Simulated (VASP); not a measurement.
# WS2 (P6_3/mmc) in VASP: settings compared, part 2 of 2

VASP 6.6.1.

## 3. Relaxation of cell and atoms, PBE+D4

INCAR reads:

```
ALGO = Normal
EDIFF = 1E-7
EDIFFG = -0.01
ENCUT = 600
GGA = PE
IBRION = 2
ISIF = 3
ISMEAR = -1
IVDW = 13
LASPH = True
LCHARG = False
LREAL = False
LWAVE = False
NELM = 60
NSW = 60
PREC = Accurate
SIGMA = 0.05
```

KPOINTS reads:

```
k-points
0
Gamma
  10 10 3
```

POSCAR reads:

```
WS2
1.0
    3.1800000000      0.0000000000      0.0000000000
   -1.5900000000      2.7539607840      0.0000000000
    0.0000000000      0.0000000000     12.5000000000
W S
2 4
Direct
    0.6666666667      0.3333333333      0.7500000000
    0.3333333333      0.6666666667      0.2500000000
    0.6666666667      0.3333333333      0.3750000000
    0.3333333333      0.6666666667      0.8750000000
    0.6666666667      0.3333333333      0.1250000000
    0.3333333333      0.6666666667      0.6250000000
```

Potentials or basis: VASP PAW PBE potentials, release 64 (W_sv, S).

Command:

```sh
> cat potpaw_PBE.64/W_sv/POTCAR potpaw_PBE.64/S/POTCAR > POTCAR
> mpirun -np 1 vasp_std > vasp.out
```

It took 7.2 min on 1 thread of Intel Xeon 6975P-C (Granite Rapids), shared host; peak memory 0.34 GiB.

Results (log left out):

```yaml
Free_energy: -49.8992 eV
Relaxed_volume: 17.54 Å³/atom
Relaxed_cell: a = 3.155 Å, b = 3.155 Å, c = 12.212 Å, α = 90.00°, β = 90.00°, γ = 120.00°
Space_group_after_relaxing_to_0.1_Å: P6_3/mmc (No. 194)
Energy_gained_by_relaxing: 4.3 meV/atom
Ionic_steps: 10
Pressure_after_relaxing: 0.0 GPa
Largest_force_after_relaxing: 0.009 eV/Å
Band_gap_on_the_k_mesh: 1.01 eV (least direct gap 2.16 eV)
Dispersion_energy_per_atom: -0.448 eV
```

Forces on the atoms (eV/Å):
```
W    0.000  0.000  0.000
W    0.000  0.000  0.000
S    0.000  0.000 -0.009
S    0.000  0.000 -0.009
S    0.000  0.000  0.009
S    0.000  0.000  0.009
```

Stress tensor (GPa, compression positive):
```
 0.08  0.00  0.00
 0.00  0.08  0.00
 0.00  0.00 -0.09
```

The path:
```
step  energy change (eV)  largest force (eV/Å)  pressure (GPa)  volume (Å³)
   1              0.0000                0.1300           -1.33       109.47
   2             -0.0077                0.2620            1.51       107.09
   3             -0.0106                0.2158            0.51       107.90
   4             -0.0117                0.0969           -0.75       107.87
   5             -0.0138                0.0390           -0.20       107.88
   6             -0.0163                0.0329           -0.19       107.57
   7             -0.0221                0.0150           -0.13       106.64
   8             -0.0258                0.0214            0.09       104.77
   9             -0.0260                0.0078            0.02       105.33
  10             -0.0260                0.0093            0.02       105.26
```

Final structure:
```
W S
1.0
     3.15486    0.00000    0.00000
    -1.57743    2.73219    0.00000
     0.00000    0.00000   12.21166
W S
2 4
Direct
  0.66667 0.33333 0.75000
  0.33333 0.66667 0.25000
  0.66667 0.33333 0.37902
  0.33333 0.66667 0.87902
  0.66667 0.33333 0.12098
  0.33333 0.66667 0.62098
```

Levels at points of the mesh, in eV from the valence-band top:
```
           k point  band 22  band 23  band 24  band 25  band 26  band 27  band 28  band 29  band 30  band 31
(0.00, 0.00, 0.00)    -2.18    -2.18    -1.45    -1.25     0.00     2.29     2.29     2.30     2.30     2.31
(0.50, 0.00, 0.00)    -2.78    -1.99    -1.76    -1.74    -1.54     2.31     2.36     2.57     2.90     3.10
```

Caveat: spin-orbit coupling is left out, which moves the levels of the heavy elements. Expect the measured gap to be larger: semilocal functionals such as PBE lack the derivative discontinuity.

## 4. Single point, PBE0

POSCAR is that of step 3.

INCAR.step1 reads:

```
  PREC = Accurate
  ENCUT = 520
  EDIFF = 1E-5
  ISMEAR = -1
  SIGMA = 0.05
  LREAL = False
  LASPH = True
  NELM = 80
  ALGO = Normal
  ISIF = 2
  LWAVE = True
  NBANDS = 35
  GGA = PE
  KPAR = 4
```

INCAR.step2 reads:

```
  PREC = Accurate
  ENCUT = 520
  EDIFF = 1E-6
  ISMEAR = -1
  SIGMA = 0.05
  LREAL = False
  LASPH = True
  NELM = 80
  ALGO = Normal
  ISIF = 2
  LWAVE = False
  LCHARG = True
  GGA = PE
  LHFCALC = True
  AEXX = 0.25
  PRECFOCK = Fast
  LVHAR = True
  NBANDS = 35
  ISTART = 1
  KPAR = 4
```

KPOINTS reads:

```
regular mesh
0
Gamma
  6 6 2
```

Potentials or basis: VASP PAW PBE potentials, release 64 (W_sv, S).

Command:

```sh
> cat potpaw_PBE.64/W_sv/POTCAR potpaw_PBE.64/S/POTCAR > POTCAR
> cp INCAR.step1 INCAR
> mpirun -np 4 vasp_std > vasp.out
> cp INCAR.step2 INCAR
> mpirun -np 4 vasp_std > vasp.out
```

OUTCAR:

```text
PREC = Accurate
   ENCUT = 520
   EDIFF = 1E-6
   ISMEAR = -1
   LREAL = False
   LASPH = True
   NELM = 80
   ISIF = 2
   GGA = PE
   LHFCALC = True
   AEXX = 0.25
   PRECFOCK = Fast
   ISTART = 1

 ion  position               nearest neighbor table
   1  0.667  0.333  0.750-   4 2.41   6 2.41   4 2.41   6 2.41   4 2.41   6 2.41
   2  0.333  0.667  0.250-   3 2.41   5 2.41   3 2.41   5 2.41   3 2.41   5 2.41
   3  0.667  0.333  0.375-   2 2.41   2 2.41   2 2.41
[... 739 lines left out ...]
  -------------------------------------------------------------------------------------
  Total       -2.2713519     -2.2713519     -1.0795366      0.0000000      0.0000000     -0.0000000
  in kB      -33.2429932    -33.2429932    -15.7998534      0.0000000      0.0000000     -0.0000000
  external PRESSURE =     -27.4286133 kB  Pullay stress =       0.0000000 kB

 VOLUME and BASIS-vectors are now :
 -----------------------------------------------------------------------------
  energy-cutoff  :      520.00
  volume of cell :      109.47
      direct lattice vectors                 reciprocal lattice vectors
     3.180000000  0.000000000  0.000000000     0.314465409  0.181556688  0.000000000
    -1.590000000  2.753960784  0.000000000     0.000000000  0.363113377  0.000000000
     0.000000000  0.000000000 12.500000000     0.000000000  0.000000000  0.080000000

 POSITION                                       TOTAL-FORCE (eV/Angst)
 -----------------------------------------------------------------------------------
      1.59000      0.91799      9.37500         0.000000      0.000000      0.000000
     -0.00000      1.83597      3.12500         0.000000     -0.000000      0.000000
      1.59000      0.91799      4.68750         0.000000     -0.000000     -0.387558
     -0.00000      1.83597     10.93750        -0.000000      0.000000     -0.387558
      1.59000      0.91799      1.56250         0.000000     -0.000000      0.387558
     -0.00000      1.83597      7.81250        -0.000000      0.000000      0.387558
 -----------------------------------------------------------------------------------
    total drift:                               -0.000000      0.000000     -0.000000

  FREE ENERGIE OF THE ION-ELECTRON SYSTEM (eV)
  ---------------------------------------------------
  free  energy   TOTEN  =       -60.6881287116 eV

  energy  without entropy=      -60.6881287115  energy(sigma->0) =      -60.68812871
```

Run time: 29 min. Hardware: 4 MPI ranks of Intel Xeon Platinum 8259CL at 2.50GHz (Skylake/Cascade Lake), shared host; peak memory 0.28 GiB.

What came out:

| Quantity | Value |
| --- | --- |
| Free energy | -60.6881 eV |
| Pressure | -2.7 GPa |
| Largest force | 0.388 eV/Å |
| Band gap on the k mesh | 2.28 eV (least direct gap 2.90 eV) |

Forces on the atoms (eV/Å):
```
W    0.000  0.000  0.000
W    0.000  0.000  0.000
S    0.000  0.000 -0.388
S    0.000  0.000 -0.388
S    0.000  0.000  0.388
S    0.000  0.000  0.388
```

Levels at points of the mesh, in eV from the valence-band top:
```
           k point  band 24  band 25  band 26  band 27  band 28  band 29
(0.00, 0.00, 0.00)    -1.91    -1.21     0.00     3.66     3.66     3.67
(0.50, 0.00, 0.00)    -2.17    -1.95    -1.76     3.59     3.63     3.97
(0.00, 0.00, 0.50)    -2.56    -0.35    -0.35     3.65     3.65     3.65
(0.50, 0.00, 0.50)    -2.26    -1.84    -1.84     3.61     3.61     4.12
```

Caveat: the PAW data sets were made with another functional, which shifts forces and pressure a little; spin-orbit coupling is left out, which moves the levels of the heavy elements; this functional lacks dispersion, which binds layers or chains, so the pressure and a relaxed spacing across them are unreliable.

## 5. Overview

```tsv
task	level	cell	k mesh	cutoff (eV)	grid for exact exchange (PRECFOCK)	share of exact exchange	gap on the mesh (eV)	pressure (GPa)	relaxed volume (Å³/atom)	largest force (eV/Å)
relaxation of cell and atoms	PBE+D3(BJ)	relaxed	10 × 10 × 3	600	-	-	0.98	-0.1	17.44	-
relaxation of cell and atoms	PBE+D4	relaxed	10 × 10 × 3	600	-	-	1.01	0.0	17.54	0.01
single point	PBE0	as given	6 × 6 × 2	520	Fast	0.25	2.28	-2.7	-	0.39
```

Alike in all rows: potentials or basis VASP PAW PBE potentials, release 64 (W_sv, S); no spin polarisation; smearing fermi-dirac 0.05 eV.

Caveats: spin-orbit coupling is left out, which moves the levels of the heavy elements; the PAW data sets were made with another functional, which shifts forces and pressure a little (at least some runs); this functional lacks dispersion, which binds layers or chains, so the pressure and a relaxed spacing across them are unreliable (at least some runs).

Total energies depend on the potentials used, so only differences within one code and one set of settings carry meaning.
